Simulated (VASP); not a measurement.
The system is ZnSe.

```
Zn Se
1.0
     0.00000    2.83242    2.77577
     2.83242    0.00000    2.77577
     2.83242    2.83242    0.00000
Zn Se
1 1
Cartesian
  0.0000 0.0000 0.0000
  1.4162 1.4162 1.3879
```

This cell differs from its parent crystal: uniaxial z strain -2.0%.

Base run:

- Program: VASP 6.6.1
- Functional: HSE06
- Potentials or basis: VASP PAW PBE potentials, release 64 (Zn, Se)
- Cutoff: 520 eV
- k mesh: 6 × 6 × 6
- Occupations: gaussian, width 0.01 eV
- Spin: no spin polarisation

Its results: band gap on the k mesh 2.45 eV; pressure 2.7 GPa.

Task: The run is repeated on the same cell with these changes: functional from HSE06 to PBE; k mesh from 6 × 6 × 6 to 4 × 4 × 4. What comes out?

Result: Band gap on the k mesh 1.32 eV; pressure 4.2 GPa.

Several settings changed at once.

Caveats: some runs use coarse meshes; the PAW data sets were made with another functional, which shifts forces and pressure a little (at least some runs).

Wall times with 2 atoms in the input: PBE single point, 7.7 s on one MPI rank of Intel Xeon 6975P-C (Granite Rapids); HSE06 single point, 2.3 h on one MPI rank of virtual AMD Turin. The times give a sense of scale, and aren't a controlled comparison. The hosts were shared with other jobs, which can slow a run.
